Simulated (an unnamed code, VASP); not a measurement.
**Two plane-wave programs on La**

The input INCAR:

```
  ALGO = Normal
  EDIFF = 1E-6
  ENCUT = 520
  GGA = PE
  ISIF = 2
  ISMEAR = -1
  ISPIN = 2
  LASPH = True
  LCHARG = True
  LELF = True
  LMAXMIX = 6
  LORBIT = 11
  LREAL = False
  LVHAR = True
  LWAVE = False
  MAGMOM = 1 1
  NBANDS = 22
  NELM = 150
  PREC = Accurate
  SIGMA = 0.05
```

File KPOINTS:

```
k-points
0
Gamma
  13 13 13
```

POSCAR

```
La
1.0
    0.0000000000      3.3392829219      3.3392829219
    3.3392829219      0.0000000000      3.3392829219
    3.3392829219      3.3392829219      0.0000000000
La
2
Direct
    0.1250000000      0.1250000000      0.1250000000
    0.8750000000      0.8750000000      0.8750000000
```

Input for the unnamed code:

```yaml
crystal:
  lattice:
    - [0.0, 3.3392829122, 3.3392829122]
    - [3.3392829122, 0.0, 3.3392829122]
    - [3.3392829122, 3.3392829122, 0.0]
  atoms:
    - { symbol: La, position: [0.125, 0.125, 0.125], spin: 1.0 }
    - { symbol: La, position: [0.875, 0.875, 0.875], spin: 1.0 }
hamiltonian:
  xc: pbe
  pseudopotentials:
    kind: paw
    paw:
      La: "pseudopotentials/La.paw"
basis:
  ecutwfc: 420
  fft_grid_basis: typed
kpoints:
  mp_grid: { grid: [13, 13, 13], shift: [0, 0, 0] }
magnetization:
  spin_polarized: true
scf:
  occupations: { method: fermi_dirac, width: 0.05 }
```

Alike in both runs: task single point; functional PBE; k mesh 13 × 13 × 13; occupations fermi-dirac, width 0.05 eV; collinear spin.

```csv
,VASP,unnamed code
version,VASP 6.6.1,unnamed code
potentials or method,"VASP PAW PBE potentials, release 64 (La)","plane waves (420 eV) with PAW, scalar-relativistic"
plane-wave cutoff (eV),520,420
valence electrons in the cell,22,22
```

|  | VASP | unnamed code | unnamed code less VASP |
| --- | --- | --- | --- |
| net moment per atom (μB) | 0.00 | 0.00 | 0.000 |

The unnamed code's warnings: seeded moment not kept.

Spin-orbit coupling is off throughout.

Cost of the runs:

- unnamed code: 8.9 s of wall time on 2 threads of an Arm Neoverse V1, started by `dft run input.yaml --threads 2 --pin off --max-ram 6144MiB --backend cpu --events-out ev --progress --plain --runs-dir out`.

Each run was timed once on a host shared with other jobs, which can slow it. A time includes anything else that the run computed. The unnamed code was a development build. These times show the scale of the cost.
